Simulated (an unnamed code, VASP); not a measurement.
## One calculation of HfN, two programs

```xyz
4
Lattice="3.3662 0.0000 0.0000 -1.6831 2.9152 0.0000 0.0000 0.0000 4.6917" Properties=species:S:1:pos:R:3 pbc="T T T"
Hf    0.0000    0.0000    0.0000
Hf    0.0000    0.0000    2.3458
N     0.0000    1.9435    1.1729
N     1.6831    0.9717    3.5188
```

Alike in both runs: task relaxation of cell and atoms; functional PBEsol; k mesh 10 × 10 × 8; occupations gaussian, width 0.05 eV; no spin polarisation.

|  | VASP | unnamed code |
| --- | --- | --- |
| version | VASP 6.6.1 | unnamed code |
| potentials or method | VASP PAW PBE potentials, release 64 (Hf_pv, N) | scalar-relativistic, plane waves, PAW |
| plane-wave cutoff (eV) | 600 | 420 |
| valence electrons in the cell | 30 | 62 |

```csv
,VASP,unnamed code,unnamed code less VASP
"gap on the k mesh at the Fermi level, each at its own relaxed structure (eV)",none,none,-
relaxed volume (Å³/atom),11.76,11.86,+0.098
relaxed length of the cell vector where the two differ most in proportion (Å),5.590,5.614,+0.0232
```

VASP's potentials were made for PBE, not for PBEsol. A gap of «none» marks a metal or a gap that the smearing closes. VASP's potentials hold 30 valence electrons a cell and the unnamed code's 62, so a difference there can come from the potentials and not from the codes.

Neither program's run includes spin-orbit coupling.
